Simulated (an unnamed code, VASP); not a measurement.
**GaAs: VASP beside the unnamed code**

```
Ga As
1.0
     8.02671    0.00000    0.00000
     0.00000    5.67574    0.00000
     0.00000    0.00000   26.83793
Ga As
8 8
Direct
  0.25000 0.50000 0.29809
  0.75000 0.50000 0.29809
  0.50000 0.00000 0.37286
  0.00000 0.00000 0.37286
  0.75150 0.50241 0.45133
  0.24971 0.50845 0.45296
  0.00227 0.94873 0.51110
  0.49805 0.94198 0.50821
  0.50000 0.25000 0.29809
  0.00000 0.25000 0.29809
  0.75000 0.75000 0.37286
  0.25000 0.75000 0.37286
  0.00157 0.25470 0.44791
  0.49951 0.25771 0.44780
  0.25120 0.72472 0.53373
  0.74974 0.72663 0.52999
```

Alike in both runs: task single point; functional PBE; dispersion D3(BJ); k mesh 2 × 3 × 1; occupations gaussian, width 0.05 eV; no spin polarisation.

|  | VASP | unnamed code |
| --- | --- | --- |
| version | VASP 6.6.1 | unnamed code |
| potentials or method | VASP PAW PBE potentials, release 64 (Ga_d, As) | scalar-relativistic, plane waves, PAW |
| plane-wave cutoff (eV) | 400 | 420 |
| valence electrons in the cell | 144 | 224 |

```tsv
	VASP	unnamed code	unnamed code less VASP
gap on the k mesh at the Fermi level (eV)	0.65	0.66	+0.007
least direct gap on the mesh (eV)	0.66	0.66	+0.004
rms of the force components (eV/Å)	0.440	0.442	+0.0016
```

VASP's potentials hold 144 valence electrons a cell and the unnamed code's 224, so a difference there can come from the potentials and not from the codes.

How long it took:

- unnamed code: 22 s of wall time on 4 threads of an Intel Xeon Platinum 8259CL (Skylake/Cascade Lake), started by `dft run input.yaml --threads 4 --pin off --max-ram 10240MiB --backend cpu --events-out ev --progress --plain --runs-dir out`.

Each run was timed once on a shared host, so it is rough. A run may also have computed things that aren't shown. The unnamed code was a development build.
